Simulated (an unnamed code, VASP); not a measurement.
BaTe in VASP and in the unnamed code

```xyz
2
Lattice="4.4048 0.8333 0.8333 0.8333 4.4048 0.8333 0.8333 0.8333 4.4048" Properties=species:S:1:pos:R:3 pbc="T T T"
Ba    0.0000    0.0000    0.0000
Te    3.0357    3.0357    3.0357
```

Alike in both runs: task single point; functional PBE; k mesh 8 × 8 × 8; occupations gaussian, width 0.05 eV; no spin polarisation.

|  | VASP | unnamed code |
| --- | --- | --- |
| version | VASP 6.6.1 | unnamed code |
| potentials or method | VASP PAW PBE potentials, release 64 (Ba_sv, Te) | scalar-relativistic, plane waves, PAW |
| plane-wave cutoff (eV) | 520 | 420 |
| valence electrons in the cell | 16 | 26 |

```csv
,VASP,unnamed code,unnamed code less VASP
gap on the k mesh at the Fermi level (eV),0.93,1.03,+0.103
least direct gap on the mesh (eV),1.36,1.43,+0.074
pressure (GPa),4.8,4.3,-0.48
"traceless stress, the component that is largest in VASP (GPa)",0.61,0.61,+0.008
```

VASP's potentials hold 16 valence electrons a cell and the unnamed code's 26, so a difference there can come from the potentials and not from the codes.

Neither program's run includes spin-orbit coupling.
